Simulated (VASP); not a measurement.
Set up this calculation in VASP 6.6.1, as the native input.

- Task: relaxation of cell and atoms
- Functional: PBE
- Potentials or basis: VASP PAW PBE potentials, release 64 (La, Lu, O)
- Cutoff: 600 eV
- k mesh: 6 × 6 × 2
- Occupations: gaussian, width 0.1 eV
- Spin: no spin polarisation
- Dipole correction: no
- Further INCAR settings: ALGO = Normal; EDIFF = 1e-06; IBRION = 2; EDIFFG = -0.04; NSW = 90; ISIF = 3

The structure of La3LuO2 lies in POSCAR:

```
La3LuO2
1.0
    4.6836905200      0.0000000000      0.0000000000
   -2.3418452600      4.0561949700      0.0000000000
    0.0000000000      0.0000000000      8.3948234300
La Lu O
3 1 2
Direct
    0.3333333300      0.6666666700      0.5000000000
    0.6666666700      0.3333333300      0.5000000000
    0.0000000000      0.0000000000      0.5000000000
    0.0000000000      0.0000000000      0.0000000000
    0.0000000000      0.0000000000      0.2114160500
    0.0000000000      0.0000000000      0.7885839500
```

The cell was generated, and may not be a known phase.

One way to write it, as run:

INCAR

```
  PREC = Accurate
  ENCUT = 600
  EDIFF = 1E-6
  ISMEAR = 0
  SIGMA = 0.1
  LREAL = F
  LASPH = T
  NELM = 60
  ALGO = Normal
  ISIF = 3
  LWAVE = F
  LCHARG = F
  GGA = PE
  IBRION = 2
  NSW = 90
  EDIFFG = -0.04
```

KPOINTS

```
Automatic mesh
0
Gamma
  6 6 2
```

Potentials or basis: VASP PAW PBE potentials, release 64 (La, Lu, O).

Launch:

```console
$ cat potpaw_PBE.64/La/POTCAR potpaw_PBE.64/Lu/POTCAR potpaw_PBE.64/O/POTCAR > POTCAR
$ mpirun -np 1 vasp_std > vasp.out
```

It gave:

```json
{
  "Relaxed volume": "45.12 Å³/atom",
  "Relaxed cell": "a = 6.072 Å, b = 6.072 Å, c = 8.480 Å, α = 90.00°, β = 90.00°, γ = 120.00°",
  "Space group after relaxing (to 0.1 Å)": "P6/mmm (No. 191)",
  "Energy gained by relaxing": "1306.0 meV/atom",
  "Ionic steps": "13",
  "Pressure after relaxing": "0.0 GPa",
  "Largest force after relaxing": "0.025 eV/Å",
  "Band gap on the k mesh": "zero (bands 35 and 36 overlap by 0.24 eV)"
}
```

Caveat: the k points lie up to 0.37 Å⁻¹ apart in the final cell; the volume moved by over 15 % at a fixed basis, so the end points are rough; spin-orbit coupling is left out, which moves the levels of the heavy elements.

Run time: 26 min on 1 thread of Intel(R) Xeon(R) 6975P-C (Granite Rapids), with other jobs on the host, peak memory 0.43 GiB.
